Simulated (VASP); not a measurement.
# Pd4Pt (P4/mmm) in VASP: notebook

The runs below take Pd4Pt through relaxation of cell and atoms, with PBE.

Everything below comes from runs of VASP 6.6.1. Logs are shortened: lines on timing, memory, paths and dates and some standing lists are left out, and cuts for length are marked.

## Step 1: The cell of the first run

Symmetry: P4/mmm, No. 123, tetragonal system. Conventional cell: a = 4.122 Å, b = 4.122 Å, c = 5.317 Å, α = 90.00°, β = 90.00°, γ = 90.00°. Pd (site symmetry mmm) has 2 Pt at 2.06 Å and 2 Pd at 2.66 Å within 2.7 Å. Pd (site symmetry mmm) has 6 Pd at 2.66 to 2.91 Å and 4 Pt at 3.36 Å within 3.5 Å. Within 2.7 Å of Pt (site symmetry 4/mmm) lie 4 Pd at 2.06 Å.

The cell was generated, and may not be a known phase.

## Step 2: Relaxation of cell and atoms, PBE

The input, INCAR:

```
PREC = Accurate
ENCUT = 600
EDIFF = 1E-7
ISMEAR = 0
SIGMA = 0.2
LREAL = F
LASPH = T
NELM = 80
ALGO = Fast
ISIF = 3
LWAVE = F
LCHARG = F
GGA = PE
IBRION = 2
NSW = 36
EDIFFG = -0.08
```

The input, KPOINTS:

```
Automatic mesh
0
Gamma
  4 4 3
```

The input, POSCAR:

```
Pd4Pt
1.0
    4.1219038500      0.0000000000      0.0000000000
    0.0000000000      4.1219038500      0.0000000000
    0.0000000000      0.0000000000      5.3172461700
Pd Pt
4 1
Direct
    0.0000000000      0.5000000000      0.0000000000
    0.5000000000      0.0000000000      0.0000000000
    0.0000000000      0.5000000000      0.5000000000
    0.5000000000      0.0000000000      0.5000000000
    0.5000000000      0.5000000000      0.0000000000
```

Potentials or basis: VASP PAW PBE potentials, release 64 (Pd, Pt).

Command:

```bash
$ cat potpaw_PBE.64/Pd/POTCAR potpaw_PBE.64/Pt/POTCAR > POTCAR
$ mpirun -np 1 vasp_std > vasp.out
```

OUTCAR:

```text
PREC = Accurate
   ENCUT = 600
   EDIFF = 1E-7
   ISMEAR = 0
   LREAL = F
   LASPH = T
   NELM = 80
   ISIF = 3
   GGA = PE
   IBRION = 2
   NSW = 36
   EDIFFG = -0.08

 ion  position               nearest neighbor table
   1  0.000  0.500  0.000-   5 2.06   5 2.06   3 2.66   3 2.66   2 2.91   2 2.91   2 2.91   2 2.91

   2  0.500  0.000  0.000-   5 2.06   5 2.06   4 2.66   4 2.66   1 2.91   1 2.91   1 2.91   1 2.91

   3  0.000  0.500  0.500-   1 2.66   1 2.66   4 2.91   4 2.91   4 2.91   4 2.91   5 3.36   5 3.36
                             5 3.36   5 3.36
   4  0.500  0.000  0.500-   2 2.66   2 2.66   3 2.91   3 2.91   3 2.91   3 2.91   5 3.36   5 3.36
                             5 3.36   5 3.36
   5  0.500  0.500  0.000-   1 2.06   2 2.06   2 2.06   1 2.06   3 3.36   4 3.36   3 3.36   4 3.36
                             4 3.36   4 3.36   3 3.36   3 3.36

  LATTYP: Found a simple tetragonal cell.
 ALAT       =     4.1219038500
 C/A-ratio  =     1.2899976233

  Lattice vectors:

 A1 = (   4.1219038500,   0.0000000000,   0.0000000000)
 A2 = (   0.0000000000,   4.1219038500,   0.0000000000)
 A3 = (   0.0000000000,   0.0000000000,   5.3172461700)

Analysis of symmetry for initial positions (statically):
=====================================================================
 Subroutine PRICEL returns:
 Original cell was already a primitive cell.

 Routine SETGRP: Setting up the symmetry group for a
 simple tetragonal supercell.

 Subroutine GETGRP returns: Found 16 space group operations
 (whereof 16 operations were pure point group operations)
 out of a pool of 16 trial point group operations.

The static configuration has the point symmetry D_4h.

Analysis of symmetry for dynamics (positions and initial velocities):
=====================================================================
 Subroutine PRICEL returns:
 Original cell was already a primitive cell.

 Routine SETGRP: Setting up the symmetry group for a
 simple tetragonal supercell.

 Subroutine GETGRP returns: Found 16 space group operations
 (whereof 16 operations were pure point group operations)
 out of a pool of 16 trial point group operations.

The dynamic configuration has the point symmetry D_4h.

 Subroutine INISYM returns: Found 16 space group operations
 (whereof 16 operations are pure point group operations),
 and found     1 'primitive' translations

----------------------------------------------------------------------------------------

                                     Primitive cell

  volume of cell :      90.3405

  direct lattice vectors                    reciprocal lattice vectors
     4.121903850  0.000000000  0.000000000     0.242606338  0.000000000  0.000000000
     0.000000000  4.121903850  0.000000000     0.000000000  0.242606338  0.000000000
     0.000000000  0.000000000  5.317246170     0.000000000  0.000000000  0.188067275

  length of vectors
     4.121903850  4.121903850  5.317246170     0.242606338  0.242606338  0.188067275

  position of ions in fractional coordinates (direct lattice)
     0.000000000  0.500000000  0.000000000
     0.500000000  0.000000000  0.000000000
     0.000000000  0.500000000  0.500000000
     0.500000000  0.000000000  0.500000000
     0.500000000  0.500000000  0.000000000

  ion indices of the primitive-cell ions
   primitive index   ion index
                 1           1
                 2           2
                 3           3
                 4           4
                 5           5

----------------------------------------------------------------------------------------

 KPOINTS: Automatic mesh

Automatic generation of k-mesh.
 Grid dimensions read from file:
 generate k-points for:    4    4    3

 Generating k-lattice:

  Cartesian coordinates                     Fractional coordinates (reciprocal lattice)
     0.060651585  0.000000000  0.000000000     0.250000000  0.000000000  0.000000000
     0.000000000  0.060651585  0.000000000     0.000000000  0.250000000  0.000000000
     0.000000000  0.000000000  0.062689092     0.000000000  0.000000000  0.333333333

  Length of vectors
     0.060651585  0.060651585  0.062689092

  Shift w.r.t. Gamma in fractional coordinates (k-lattice)
     0.000000000  0.000000000  0.000000000

 Subroutine IBZKPT returns following result:
 ===========================================

 Found     12 irreducible k-points:

 Following reciprocal coordinates:
            Coordinates               Weight
  0.000000  0.000000  0.000000      1.000000
  0.250000  0.000000  0.000000      4.000000
  0.500000  0.000000  0.000000      2.000000
  0.250000  0.250000  0.000000      4.000000
  0.500000  0.250000  0.000000      4.000000
  0.500000  0.500000  0.000000      1.000000
  0.000000  0.000000  0.333333      2.000000
  0.250000  0.000000  0.333333      8.000000
  0.500000  0.000000  0.333333      4.000000
  0.250000  0.250000  0.333333      8.000000
  0.500000  0.250000  0.333333      8.000000
  0.500000  0.500000  0.333333      2.000000
   k-points           NKPTS =     12   k-points in BZ     NKDIM =     12   number of bands    NBANDS=     30
   number of dos      NEDOS =    301   number of ions     NIONS =      5
   total plane-waves  NPLWV =  54432
   dimension x,y,z NGX =    36 NGY =   36 NGZ =   42
   dimension x,y,z NGXF=    72 NGYF=   72 NGZF=   84
   ions per type =               4   1
   NGX,Y,Z   is equivalent  to a cutoff of  14.52, 14.52, 13.13 a.u.
   NGXF,Y,Z  is equivalent  to a cutoff of  29.04, 29.04, 26.26 a.u.
 SYSTEM =  unknown system
   PREC   = accura    normal or accurate (medium, high low for compatibility)
   ISTART =      0    job   : 0-new  1-cont  2-samecut
   ICHARG =      2    charge: 1-file 2-atom 10-const
   ISPIN  =      1    spin polarized calculation?
   LNONCOLLINEAR =      F non collinear calculations
   LSORBIT =      F    spin-orbit coupling
   LASPH  =      T    aspherical Exc in radial PAW
   ENCUT  =  600.0 eV  44.10 Ry    6.64 a.u.   8.23  8.23 10.62*2*pi/ulx,y,z
   NELM   =     80;   NELMIN=  2; NELMDL= -5     # of ELM steps
   EDIFF  = 0.1E-06   stopping-criterion for ELM
   LREAL  =      F    real-space projection
   EDIFFG = -.8E-01   stopping-criterion for IOM
   NSW    =     36    number of steps for IOM
   IBRION =      2    ionic relax: 0-MD 1-quasi-New 2-CG
   NFREE  =      1    steps in history (QN), initial steepest desc. (CG)
   ISIF   =      3    stress and relaxation
   ISYM   =      2    0-nonsym 1-usesym 2-fastsym
   POTIM  = 0.5000    time-step for ionic-motion
   TEBEG  =    0.0;   TEEND  =   0.0 temperature during run
   PSTRESS=    0.0 pullay stress
   NELECT =      50.0000    total number of electrons
   NUPDOWN=      -1.0000    fix difference up-down
   EMIN   =  10.00;   EMAX   =-10.00  energy-range for DOS
   EFERMI =   0.00;   METHOD = LEGACY
   ISMEAR =     0;   SIGMA  =   0.20  broadening in eV -4-tet -1-fermi 0-gaus
   EFERMI_NEDOS =   21; number of points for ismear=-14 and -15
   IALGO  =     68    algorithm
   IMIX   =      4    mixing-type and parameters
     AMIX     =   0.40;   BMIX     =  1.00
     AMIX_MAG =   1.60;   BMIX_MAG =  1.00
  volume/ion in A,a.u.               =      18.07       121.93
  Fermi-wavevector in a.u.,A,eV,Ry     =   1.344118  2.540014 24.581002  1.806653
  Thomas-Fermi vector in A             =   2.472137
   LORBIT       =      0    0 simple, 1 ext, 2 COOP (PROOUT), +10 PAW based schemes
   GGA     = PE    functional components
   LHFCALC =     F    Hartree Fock is set to
   AEXX    =    0.0000 exact exchange contribution
   IVDW    =     0    specifies the selected vdW correction
   LEPSILON=     F    determine dielectric tensor
   LRPA    =     F    only Hartree local field effects (RPA)
 conjugate gradient relaxation of ions
 non-spin polarized calculation
 RMM-DIIS sequential band-by-band and
 Gauss-broadening in eV      SIGMA  =   0.20
  energy-cutoff  :      600.00
  volume of cell :       90.34
 maximum number of plane-waves:      3049
 NGX is ok and might be reduce to    36

--------------------------------------- Ionic step        1  -------------------------------------------

 number of electron      49.9999993 magnetization

 Free energy of the ion-electron system (eV)
  ---------------------------------------------------
  ext. energy  EPLUGINS =         0.00000000
  ---------------------------------------------------
  free energy    TOTEN  =       -14.97911147 eV

  energy without entropy =      -14.87504862  energy(sigma->0) =      -14.92708005

------------------------ aborting loop because EDIFF is reached ----------------------------------------

  FORCE on cell =-STRESS in cart. coord.  units (eV):
  Direction    XX          YY          ZZ          XY          YZ          ZX
  --------------------------------------------------------------------------------------
  -------------------------------------------------------------------------------------
  Total       43.2419579     43.2419579      1.3154007      0.0000000     -0.0000000      0.0000000
  in kB      766.8906643    766.8906643     23.3284654      0.0000000     -0.0000000      0.0000000
  external PRESSURE =     519.0365980 kB  Pullay stress =       0.0000000 kB
[... 102 lines left out ...]
  energy  without entropy=      -20.2156381944  energy(sigma->0) =      -20.33208437

--------------------------------------- Ionic step        4  -------------------------------------------

 number of electron      49.9999989 magnetization

 E-fermi :   3.6252     XC(G=0):  -9.9039

 val. band max:        3.6237206803   @ k =   0.0000   0.0000   0.0000
 cond. band min:       3.6367491650   @ k =   0.2500   0.0000   0.3333
 fundamental gap:      0.0130284847
 Fermi energy:         3.6251677305

 k-point     1 :       0.0000    0.0000    0.0000
  band No.  band energies     occupation
      1      -2.4707      2.00000
      2      -2.0681      2.00000
      3      -1.2472      2.00000
      4      -0.5677      2.00000
      5      -0.5677      2.00000
      6      -0.5075      2.00000
[... 421 lines left out ...]
  energy  without entropy=      -20.2390481370  energy(sigma->0) =      -20.35282701

--------------------------------------- Ionic step        5  -------------------------------------------

 number of electron      49.9999979 magnetization

 E-fermi :   3.7738     XC(G=0):  -9.9838

 val. band max:        3.7682122335   @ k =   0.0000   0.0000   0.3333
 cond. band min:       3.7745757029   @ k =   0.0000   0.0000   0.0000
 fundamental gap:      0.0063634695
 Fermi energy:         3.7738033417

 k-point     1 :       0.0000    0.0000    0.0000
  band No.  band energies     occupation
      1      -2.4574      2.00000
      2      -2.0907      2.00000
      3      -1.2610      2.00000
      4      -0.5362      2.00000
      5      -0.5362      2.00000
      6      -0.4325      2.00000
[... 499 lines left out ...]
  energy  without entropy=      -20.3210857608  energy(sigma->0) =      -20.44167316

--------------------------------------- Ionic step        8  -------------------------------------------

 number of electron      49.9999978 magnetization

 Free energy of the ion-electron system (eV)
  ---------------------------------------------------
  ext. energy  EPLUGINS =         0.00000000
  ---------------------------------------------------
  free energy    TOTEN  =       -20.56389351 eV

  energy without entropy =      -20.31953787  energy(sigma->0) =      -20.44171569

 E-fermi :   4.0516     XC(G=0): -10.1130

 val. band max:        4.0477673332   @ k =   0.2500   0.0000   0.3333
 cond. band min:       4.0523315513   @ k =   0.0000   0.0000   0.0000
 fundamental gap:      0.0045642181
 Fermi energy:         4.0515739783

 k-point     1 :       0.0000    0.0000    0.0000
  band No.  band energies     occupation
      1      -2.1280      2.00000
      2      -1.6723      2.00000
      3      -0.8690      2.00000
      4      -0.4300      2.00000
      5      -0.3481      2.00000
      6      -0.3481      2.00000
[... 417 lines left out ...]
  FREE ENERGIE OF THE ION-ELECTRON SYSTEM (eV)
  ---------------------------------------------------
  free  energy   TOTEN  =       -20.5638935056 eV

  energy  without entropy=      -20.3195378658  energy(sigma->0) =      -20.44171569

 reached required accuracy - stopping structural energy minimisation
```

Run time: 8.7 min. Hardware: 1 thread of AMD EPYC 7R43 (Zen 3), shared host; peak memory 0.21 GiB.

What came out:

```
Free energy                           : -20.5639 eV
Relaxed volume                        : 24.05 Å³/atom
Relaxed cell                          : a = 4.839 Å, b = 4.839 Å, c = 5.135 Å, α = 90.00°, β = 90.00°, γ = 90.00°
Space group after relaxing (to 0.1 Å) : P4/mmm (No. 123)
Energy gained by relaxing             : 1117.0 meV/atom
Ionic steps                           : 8
Pressure after relaxing               : -0.1 GPa
Band gap on the k mesh                : zero (bands 25 and 26 overlap by 0.65 eV)
```

Step by step:
```csv
step,energy change (eV),largest force (eV/Å),pressure (GPa),volume (Å³)
1,0.0000,0.0000,51.90,90.34
2,-2.4297,0.0000,-8.93,183.75
3,-5.4694,0.0000,-3.47,126.99
4,-5.4875,0.0000,-2.72,125.37
5,-5.4949,0.0000,-1.75,123.50
6,-5.5828,0.0000,0.30,119.59
7,-5.5831,0.0000,0.46,119.35
8,-5.5848,0.0000,-0.09,120.27
```

Final structure:
```xyz
5
Lattice="4.8395 0.0000 0.0000 0.0000 4.8395 0.0000 0.0000 0.0000 5.1353" Properties=species:S:1:pos:R:3 pbc="T T T"
Pd    0.0000    2.4197    0.0000
Pd    2.4197    0.0000    5.1353
Pd    4.8395    2.4197    2.5677
Pd    2.4197    0.0000    2.5677
Pt    2.4197    2.4197    0.0000
```

Levels at points of the mesh, in eV from the Fermi level:
```tsv
k point	band 22	band 23	band 24	band 25	band 26	band 27	band 28	band 29
(0.00, 0.00, 0.00)	0.00	0.10	0.10	0.34	1.32	1.67	2.23	2.23
(0.50, 0.00, 0.00)	-0.32	-0.21	-0.12	-0.12	0.09	0.43	3.70	4.42
(0.50, 0.50, 0.00)	-0.22	-0.22	-0.10	-0.10	-0.02	0.84	0.84	1.61
```

Caveat: the k points lie up to 0.41 Å⁻¹ apart in the final cell, too coarse for converged energies and pressures of a metal; the volume moved by over 15 % at a fixed basis, so the end points are rough; spin-orbit coupling is left out, which moves the levels of the heavy elements.

## Step 3: Relaxation of cell and atoms, PBE

This run uses another cell than the first one, of 16.33 Å³/atom.

The input, INCAR:

```
SYSTEM = Pd4Pt
PREC = Accurate
ENCUT = 600
EDIFF = 1E-7
ISMEAR = 0
SIGMA = 0.2
LREAL = .FALSE.
LASPH = .TRUE.
NELM = 100
ALGO = Normal
ISIF = 3
LWAVE = .FALSE.
LCHARG = .FALSE.
GGA = PE
IBRION = 2
NSW = 36
EDIFFG = -0.08
```

The input, KPOINTS:

```
regular mesh
0
G
  4 4 5
  0 0 0
```

The input, POSCAR:

```
Pd4Pt
1.0
    4.8679387400      0.0000000000      0.0000000000
    0.0000000000      4.8679387400      0.0000000000
    0.0000000000      0.0000000000      3.4451613400
Pd Pt
4 1
Direct
    0.2889851500      0.0000000000      0.0000000000
    0.7110148500      0.0000000000      0.0000000000
    0.0000000000      0.2889851500      0.0000000000
    0.0000000000      0.7110148500      0.0000000000
    0.5000000000      0.5000000000      0.5000000000
```

Potentials or basis: VASP PAW PBE potentials, release 64 (Pd, Pt).

Command:

```bash
$ cat potpaw_PBE.64/Pd/POTCAR potpaw_PBE.64/Pt/POTCAR > POTCAR
$ mpirun -np 1 vasp_std > vasp.out
```

Run time: 23 min. Hardware: 1 thread of AMD EPYC 7R43 (Zen 3), shared host; peak memory 0.2 GiB.

Results (log left out):

- Free energy: -23.2186 eV
- Relaxed volume: 18.57 Å³/atom
- Relaxed cell: a = 5.982 Å, b = 5.982 Å, c = 2.595 Å, α = 90.00°, β = 90.00°, γ = 90.00°
- Space group after relaxing (to 0.1 Å): P4/mmm (No. 123)
- Pressure after relaxing: -0.2 GPa
- Largest force after relaxing: 0.052 eV/Å
- Band gap on the k mesh: zero (bands 25 and 26 overlap by 1.20 eV)

Forces on the atoms (eV/Å):
```
Pd   0.052  0.000  0.000
Pd  -0.052  0.000  0.000
Pd   0.000  0.052  0.000
Pd   0.000 -0.052  0.000
Pt   0.000  0.000  0.000
```

Stress tensor (GPa, compression positive):
```
-0.05  0.00  0.00
 0.00 -0.05  0.00
 0.00  0.00 -0.45
```

Final structure:
```
CELL_PARAMETERS angstrom
5.98172 0.00000 0.00000
0.00000 5.98172 0.00000
0.00000 0.00000 2.59476
ATOMIC_POSITIONS crystal
Pd 0.29530 0.00000 0.00000
Pd 0.70470 0.00000 0.00000
Pd 0.00000 0.29530 0.00000
Pd 0.00000 0.70470 0.00000
Pt 0.50000 0.50000 0.50000
```

Levels at points of the mesh, in eV from the Fermi level:
| k point | band 21 | band 22 | band 23 | band 24 | band 25 | band 26 | band 27 | band 28 | band 29 | band 30 |
| --- | --- | --- | --- | --- | --- | --- | --- | --- | --- | --- |
| (0.00, 0.00, 0.00) | -0.30 | -0.21 | -0.21 | -0.12 | 0.07 | 0.07 | 0.40 | 0.70 | 0.70 | 1.75 |
| (0.50, 0.00, 0.00) | -0.74 | -0.70 | -0.25 | -0.23 | -0.09 | -0.02 | 0.03 | 0.71 | 1.40 | 2.28 |
| (0.50, 0.50, 0.00) | -0.76 | -0.64 | -0.58 | -0.58 | -0.31 | 0.01 | 0.01 | 0.01 | 0.14 | 6.43 |

Caveat: the k points lie up to 0.48 Å⁻¹ apart in the final cell, too coarse for converged energies and pressures of a metal; a cell axis changed by over 15 % at a fixed basis, so the end point is rough; spin-orbit coupling is left out, which moves the levels of the heavy elements; the relaxation stopped at a loose force limit of 0.08 eV/Å, so its end isn't a converged minimum.
